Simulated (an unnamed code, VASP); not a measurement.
One calculation of ScSi2, two programs

Contents of INCAR:

```
ALGO = Normal
EDIFF = 1E-8
ENCUT = 520
GGA = PS
ISIF = 2
ISMEAR = -1
LASPH = T
LCHARG = F
LEFG = T
LREAL = F
LWAVE = F
NBANDS = 16
NELM = 80
PREC = Accurate
SIGMA = 0.05
```

File KPOINTS:

```
k-points
0
Gamma
  13 13 11
```

POSCAR

```
ScSi2
1.0
    3.6233987235      0.0000000000      0.0000000000
   -1.8116993618      3.1379553426      0.0000000000
    0.0000000000      0.0000000000      3.8700000000
Sc Si
1 2
Direct
    0.0000000000      0.0000000000      0.0000000000
    0.3333333333      0.6666666667      0.5000000000
    0.6666666667      0.3333333333      0.5000000000
```

Input for the unnamed code:

```yaml
crystal:
  lattice:
    - [3.6233987235, 0.0, 0.0]
    - [-1.8116993618, 3.1379553426, 0.0]
    - [0.0, 0.0, 3.87]
  atoms:
    - { symbol: Sc, position: [0.0, 0.0, 0.0] }
    - { symbol: Si, position: [0.3333333333, 0.6666666667, 0.5] }
    - { symbol: Si, position: [0.6666666667, 0.3333333333, 0.5] }
kpoints:
  mp_grid: { grid: [13, 13, 11] }
scf:
  occupations: { method: fermi_dirac, width: 0.05 }
hamiltonian:
  xc: pbesol
  pseudopotentials: { kind: all_electron, datasets: crystal }
output:
  forces: true
  stress: true
  eigenvalues: true
  efg: { contact_densities: true }
```

Change from the starting cell: equal xx and yy strain of -1 %, crystal datasets.

Alike in both runs: task electric field gradients; functional PBEsol; k mesh 13 × 13 × 11; occupations fermi-dirac, width 0.05 eV; no spin polarisation.

```csv
,VASP,unnamed code
version,VASP 6.6.1,unnamed code
potentials or method,"VASP PAW PBE potentials, release 64 (Sc_sv, Si), cutoff 520 eV","all-electron PAW with datasets made for the crystal, scalar-relativistic"
```

```tsv
	VASP	unnamed code	unnamed code less VASP
pressure (GPa)	26.9	26.4	-0.47
traceless stress, the component that is largest in VASP (GPa)	-28.23	-28.07	+0.160
size of Vzz on the site where it differs most (V/Å²)	18.8	11.5	-7.31
```

VASP's potentials were made for PBE, not for PBEsol. The unnamed code ran all-electron here, and VASP with PAW potentials.

Run times:

- unnamed code: 13 s of wall time on 1 thread of an Arm Neoverse V1, started by `dft run input.yaml --threads 1 --pin off --max-ram 4096MiB --backend cpu --events-out ev --progress --plain --runs-dir out`.

Each run was timed once on a shared host, so it is rough. A run may also have computed things that aren't shown. The unnamed code was a development build.
